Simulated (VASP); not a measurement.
# GaN in VASP: further runs

The runs below take GaN through single point, with PBE+D3(BJ).

Program: VASP 6.6.1. These are calculated values, not measurements. Logs are shortened: lines on timing, memory, paths and dates and some standing lists are left out, and cuts for length are marked.

## 1. The cell of the first run

The cell holds a slab with vacuum, 4 atoms: a = 3.207 Å, b = 3.207 Å, c = 17.500 Å, α = 90.00°, β = 90.00°, γ = 120.00°.

## 2. Single point, PBE+D3(BJ) (layers slid over each other)

The input, INCAR:

```
PREC     = Accurate       # precision mode
ENCUT    = 520            # plane-wave cutoff, eV
EDIFF    = 1E-6           # SCF threshold, eV
ISMEAR   = 0              # smearing method
SIGMA    = 0.05           # smearing width, eV
LREAL    = F              # projectors in reciprocal space
LASPH    = T              # aspherical terms in the spheres
NELM     = 120            # most SCF steps
ALGO     = Normal         # electronic algorithm
ISIF     = 2              # what is computed and relaxed
LWAVE    = F              # write WAVECAR
LCHARG   = F              # write CHGCAR
LDIPOL   = T            
IDIPOL   = 3            
DIPOL    = 0.5 0.5 0.374
GGA      = PE             # functional
IVDW     = 12             # dispersion correction
NBANDS   = 26             # bands
GGA_COMPAT= F            
NELMDL   = -8
```

The input, KPOINTS:

```
Automatic mesh
0
Gamma
  9 9 1
```

The input, POSCAR:

```
GaN
1.0
    3.2065728721      0.0000000000      0.0000000000
   -1.6032864360      2.7769735663      0.0000000000
    0.0000000000      0.0000000000     17.5000000000
Ga N
2 2
Direct
    0.3333333333      0.6666666667      0.2571428571
    0.3333333333      1.0000000000      0.4914285714
    0.6666666667      0.3333333333      0.2571428571
    0.6666666667      0.6666666667      0.4914285714
```

Potentials or basis: VASP PAW PBE potentials, release 64 (Ga_d, N).

Command:

```sh
$ cat potpaw_PBE.64/Ga_d/POTCAR potpaw_PBE.64/N/POTCAR > POTCAR
$ mpirun -np 1 vasp_std > vasp.out
```

OUTCAR:

```text
PREC = Accurate
   ENCUT = 520
   EDIFF = 1E-6
   ISMEAR = 0
   LREAL = F
   LASPH = T
   NELM = 120
   ISIF = 2
   GGA = PE
   IVDW = 12
   NELMDL = -8
 IVDW          = 12

 ion  position               nearest neighbor table
   1  0.333  0.667  0.257-   3 1.85   3 1.85   3 1.85
   2  0.333  0.000  0.491-   4 1.85   4 1.85   4 1.85
   3  0.667  0.333  0.257-   1 1.85   1 1.85   1 1.85
   4  0.667  0.667  0.491-   2 1.85   2 1.85   2 1.85

  LATTYP: Found a hexagonal cell.
 ALAT       =     3.2065728721
 C/A-ratio  =     5.4575400897

  Lattice vectors:

 A1 = (   3.2065728721,   0.0000000000,   0.0000000000)
 A2 = (  -1.6032864360,   2.7769735663,   0.0000000000)
 A3 = (   0.0000000000,   0.0000000000,  17.5000000000)

Analysis of symmetry for initial positions (statically):
=====================================================================
 Subroutine PRICEL returns:
 Original cell was already a primitive cell.

 Routine SETGRP: Setting up the symmetry group for a
 hexagonal supercell.

 Subroutine GETGRP returns: Found  2 space group operations
 (whereof  1 operations were pure point group operations)
 out of a pool of 24 trial point group operations.

The static configuration has the point symmetry C_1 .
 The point group associated with its full space group is C_2 .

Analysis of symmetry for dynamics (positions and initial velocities):
=====================================================================
 Subroutine PRICEL returns:
 Original cell was already a primitive cell.

 Routine SETGRP: Setting up the symmetry group for a
 hexagonal supercell.

 Subroutine GETGRP returns: Found  2 space group operations
 (whereof  1 operations were pure point group operations)
 out of a pool of 24 trial point group operations.

The dynamic configuration has the point symmetry C_1 .
 The point group associated with its full space group is C_2 .

 Subroutine INISYM returns: Found  2 space group operations
 (whereof  1 operations are pure point group operations),
 and found     1 'primitive' translations

----------------------------------------------------------------------------------------

                                     Primitive cell

  volume of cell :     155.8299

  direct lattice vectors                    reciprocal lattice vectors
     3.206572872  0.000000000  0.000000000     0.311859434  0.180052128  0.000000000
    -1.603286436  2.776973566  0.000000000     0.000000000  0.360104256  0.000000000
     0.000000000  0.000000000 17.500000000     0.000000000  0.000000000  0.057142857

  length of vectors
     3.206572872  3.206572872 17.500000000     0.360104256  0.360104256  0.057142857

  position of ions in fractional coordinates (direct lattice)
     0.333333333  0.666666667  0.257142857
     0.333333333  0.000000000  0.491428571
     0.666666667  0.333333333  0.257142857
     0.666666667  0.666666667  0.491428571

  ion indices of the primitive-cell ions
   primitive index   ion index
                 1           1
                 2           2
                 3           3
                 4           4

----------------------------------------------------------------------------------------

 KPOINTS: Automatic mesh

Automatic generation of k-mesh.
 Grid dimensions read from file:
 generate k-points for:    9    9    1

 Generating k-lattice:

  Cartesian coordinates                     Fractional coordinates (reciprocal lattice)
     0.034651048  0.020005792  0.000000000     0.111111111 -0.000000000  0.000000000
     0.000000000  0.040011584  0.000000000     0.000000000  0.111111111  0.000000000
     0.000000000  0.000000000  0.057142857     0.000000000  0.000000000  1.000000000

  Length of vectors
     0.040011584  0.040011584  0.057142857

  Shift w.r.t. Gamma in fractional coordinates (k-lattice)
     0.000000000  0.000000000  0.000000000

 Subroutine IBZKPT returns following result:
 ===========================================

 Found     25 irreducible k-points:

 Following reciprocal coordinates:
            Coordinates               Weight
  0.000000  0.000000  0.000000      1.000000
  0.111111  0.000000  0.000000      2.000000
  0.000000  0.111111  0.000000      4.000000
  0.222222  0.000000  0.000000      2.000000
  0.000000  0.222222  0.000000      4.000000
  0.333333  0.000000  0.000000      2.000000
[... 16 lines left out ...]
 -0.222222 -0.444444  0.000000      4.000000
  0.444444  0.333333  0.000000      4.000000
   k-points           NKPTS =     25   k-points in BZ     NKDIM =     25   number of bands    NBANDS=     26
   number of dos      NEDOS =    301   number of ions     NIONS =      4
   total plane-waves  NPLWV =  80640
   dimension x,y,z NGX =    24 NGY =   24 NGZ =  140
   dimension x,y,z NGXF=    48 NGYF=   48 NGZF=  280
   ions per type =               2   2
   NGX,Y,Z   is equivalent  to a cutoff of  12.44, 12.44, 13.30 a.u.
   NGXF,Y,Z  is equivalent  to a cutoff of  24.89, 24.89, 26.60 a.u.
 SYSTEM =  unknown system
   PREC   = accura    normal or accurate (medium, high low for compatibility)
   ISTART =      0    job   : 0-new  1-cont  2-samecut
   ICHARG =      2    charge: 1-file 2-atom 10-const
   ISPIN  =      1    spin polarized calculation?
   LNONCOLLINEAR =      F non collinear calculations
   LSORBIT =      F    spin-orbit coupling
   LASPH  =      T    aspherical Exc in radial PAW
   ENCUT  =  520.0 eV  38.22 Ry    6.18 a.u.   5.96  5.96 32.54*2*pi/ulx,y,z
   NELM   =    120;   NELMIN=  2; NELMDL= -8     # of ELM steps
   EDIFF  = 0.1E-05   stopping-criterion for ELM
   LREAL  =      F    real-space projection
[... 7 lines left out ...]
   TEBEG  =    0.0;   TEEND  =   0.0 temperature during run
   PSTRESS=    0.0 pullay stress
   NELECT =      36.0000    total number of electrons
   NUPDOWN=      -1.0000    fix difference up-down
   EMIN   =  10.00;   EMAX   =-10.00  energy-range for DOS
   EFERMI =   0.00;   METHOD = LEGACY
   ISMEAR =     0;   SIGMA  =   0.05  broadening in eV -4-tet -1-fermi 0-gaus
   EFERMI_NEDOS =   21; number of points for ismear=-14 and -15
   IALGO  =     38    algorithm
   IMIX   =      4    mixing-type and parameters
     AMIX     =   0.40;   BMIX     =  1.00
     AMIX_MAG =   1.60;   BMIX_MAG =  1.00
  volume/ion in A,a.u.               =      38.96       262.90
  Fermi-wavevector in a.u.,A,eV,Ry     =   1.004520  1.898268 13.729107  1.009061
  Thomas-Fermi vector in A             =   2.137141
   LORBIT       =      0    0 simple, 1 ext, 2 COOP (PROOUT), +10 PAW based schemes
   GGA     = PE    functional components
   LHFCALC =     F    Hartree Fock is set to
   AEXX    =    0.0000 exact exchange contribution
   IVDW    =    12    specifies the selected vdW correction
   LEPSILON=     F    determine dielectric tensor
   LRPA    =     F    only Hartree local field effects (RPA)
 non-spin polarized calculation
 Gauss-broadening in eV      SIGMA  =   0.05
  energy-cutoff  :      520.00
  volume of cell :      155.83
 maximum number of plane-waves:      4254
   NGX = 11   NGY = 11   NGZ = 65

 dipolmoment           0.000000      0.000000      0.000054 electrons x Angstroem

 number of electron      35.9999985 magnetization

 dipolmoment           0.000000      0.000000     -0.000006 electrons x Angstroem

 Free energy of the ion-electron system (eV)
  ---------------------------------------------------
  ext. energy  EPLUGINS =         0.00000000
  ---------------------------------------------------
  free energy    TOTEN  =       -22.91832476 eV

  energy without entropy =      -22.91832476  energy(sigma->0) =      -22.91832476

 E-fermi :  -1.9528     XC(G=0):  -4.5571

 val. band max:       -2.2354068663   @ k =   0.3333   0.3333   0.0000
 cond. band min:      -0.4132165051   @ k =   0.0000   0.0000   0.0000
 fundamental gap:      1.8221903612
 Fermi energy:        -1.9528276894

 k-point     1 :       0.0000    0.0000    0.0000
  band No.  band energies     occupation
      1     -17.5870      2.00000
      2     -17.5712      2.00000
      3     -15.6524      2.00000
      4     -15.6522      2.00000
      5     -15.6522      2.00000
      6     -15.6521      2.00000
[... 18 lines left out ...]
     25       5.2837      0.00000
     26       7.4604      0.00000

 k-point     2 :       0.1111    0.0000    0.0000
  band No.  band energies     occupation
      1     -17.4942      2.00000
      2     -17.4795      2.00000
      3     -15.6584      2.00000
      4     -15.6578      2.00000
      5     -15.6177      2.00000
      6     -15.6176      2.00000
[... 18 lines left out ...]
     25       5.3435      0.00000
     26       7.6238      0.00000

 k-point     3 :       0.0000    0.1111    0.0000
  band No.  band energies     occupation
      1     -17.4941      2.00000
      2     -17.4796      2.00000
      3     -15.6582      2.00000
      4     -15.6579      2.00000
      5     -15.6178      2.00000
      6     -15.6177      2.00000
[... 18 lines left out ...]
     25       5.3349      0.00000
     26       7.5743      0.00000

 k-point     4 :       0.2222    0.0000    0.0000
  band No.  band energies     occupation
      1     -17.2725      2.00000
      2     -17.2611      2.00000
      3     -15.6556      2.00000
      4     -15.6541      2.00000
      5     -15.5282      2.00000
      6     -15.5281      2.00000
[... 18 lines left out ...]
     25       5.5025      0.00000
     26       6.8967      0.00000

 k-point     5 :       0.0000    0.2222    0.0000
  band No.  band energies     occupation
      1     -17.2721      2.00000
      2     -17.2613      2.00000
      3     -15.6553      2.00000
      4     -15.6543      2.00000
      5     -15.5283      2.00000
      6     -15.5282      2.00000
[... 18 lines left out ...]
     25       5.5175      0.00000
     26       6.7818      0.00000

 k-point     6 :       0.3333    0.0000    0.0000
  band No.  band energies     occupation
      1     -17.0602      2.00000
      2     -17.0523      2.00000
      3     -15.6209      2.00000
      4     -15.6180      2.00000
      5     -15.5027      2.00000
      6     -15.4994      2.00000
[... 427 lines left out ...]
 k-point    21 :      -0.2222    0.4444    0.0000
  band No.  band energies     occupation
      1     -16.9668      2.00000
      2     -16.9618      2.00000
      3     -15.6436      2.00000
      4     -15.6417      2.00000
      5     -15.5064      2.00000
      6     -15.5048      2.00000
[... 18 lines left out ...]
     25       6.3698      0.00000
     26       6.7282      0.00000

 k-point    22 :       0.3333    0.2222    0.0000
  band No.  band energies     occupation
      1     -16.8829      2.00000
      2     -16.8777      2.00000
      3     -15.6263      2.00000
      4     -15.6235      2.00000
      5     -15.5179      2.00000
      6     -15.5150      2.00000
[... 18 lines left out ...]
     25       6.7707      0.00000
     26       7.6244      0.00000

 k-point    23 :      -0.2222   -0.4444    0.0000
  band No.  band energies     occupation
      1     -16.8821      2.00000
      2     -16.8783      2.00000
      3     -15.6260      2.00000
      4     -15.6238      2.00000
      5     -15.5175      2.00000
      6     -15.5158      2.00000
[... 18 lines left out ...]
     25       6.9383      0.00000
     26       7.5285      0.00000

 k-point    24 :       0.4444    0.3333    0.0000
  band No.  band energies     occupation
      1     -16.8825      2.00000
      2     -16.8780      2.00000
      3     -15.6260      2.00000
      4     -15.6237      2.00000
      5     -15.5175      2.00000
      6     -15.5157      2.00000
[... 18 lines left out ...]
     25       6.8444      0.00000
     26       7.5941      0.00000

 [... further k-points ...]

------------------------ aborting loop because EDIFF is reached ----------------------------------------

 vacuum level on the upper side and lower side of the slab       (xc-potential included)        -0.184        -0.189

 Edisp (eV)   -0.47281

 E8    (eV) :    -0.1958

  FORCE on cell =-STRESS in cart. coord.  units (eV):
  Direction    XX          YY          ZZ          XY          YZ          ZX
  --------------------------------------------------------------------------------------
  -------------------------------------------------------------------------------------
  Total      -0.21734    -0.17209    -0.34452    -0.03919     0.08961    -0.05173
  in kB      -2.23460    -1.76933    -3.54219    -0.40294     0.92130    -0.53191
  external pressure =       -2.52 kB  Pullay stress =        0.00 kB

 VOLUME and BASIS-vectors are now :
 -----------------------------------------------------------------------------
  energy-cutoff  :      520.00
  volume of cell :      155.83
      direct lattice vectors                 reciprocal lattice vectors
     3.206572872  0.000000000  0.000000000     0.311859434  0.180052128  0.000000000
    -1.603286436  2.776973566  0.000000000     0.000000000  0.360104256  0.000000000
     0.000000000  0.000000000 17.500000000     0.000000000  0.000000000  0.057142857

 POSITION                                       TOTAL-FORCE (eV/Angst)
 -----------------------------------------------------------------------------------
     -0.00000      1.85132      4.50000         0.010822     -0.000631      0.074283
      1.06886      0.00000      8.60000         0.004864      0.009688     -0.074283
      1.60329      0.92566      4.50000         0.001741     -0.021128      0.003097
      1.06886      1.85132      8.60000        -0.017427      0.012071     -0.003097
 -----------------------------------------------------------------------------------
    total drift:                                0.000120      0.000054     -0.000237

  FREE ENERGIE OF THE ION-ELECTRON SYSTEM (eV)
  ---------------------------------------------------
  free  energy   TOTEN  =       -23.3911368357 eV

  energy  without entropy=      -23.3911368357  energy(sigma->0) =      -23.39113684

 vacuum level on the upper side and lower side of the slab         2.865         2.862
```

It took 4.8 min on 1 thread of Intel Xeon 8259CL, shared host; peak memory 0.31 GiB.

What came out:

| Quantity | Value |
| --- | --- |
| Free energy | -23.3911 eV |
| Largest force | 0.075 eV/Å |
| Band gap on the k mesh | 1.82 eV (least direct gap 2.18 eV) |
| Dispersion energy per atom | -0.118 eV |

Forces in eV/Å, atoms in the order of the input:
```
Ga   0.011 -0.001  0.074
Ga   0.005  0.010 -0.074
N    0.002 -0.021  0.003
N   -0.017  0.012 -0.003
```

Levels at points of the mesh, in eV from the valence-band top:
```tsv
k point	band 14	band 15	band 16	band 17	band 18	band 19	band 20	band 21	band 22	band 23
(0.00, 0.00, 0.00)	-2.34	-0.36	-0.36	-0.36	-0.35	1.82	2.64	4.75	5.13	5.94
```

Caveat: the cell differs from its parent crystal (layers slid over each other).

[end of part 1 of 2]
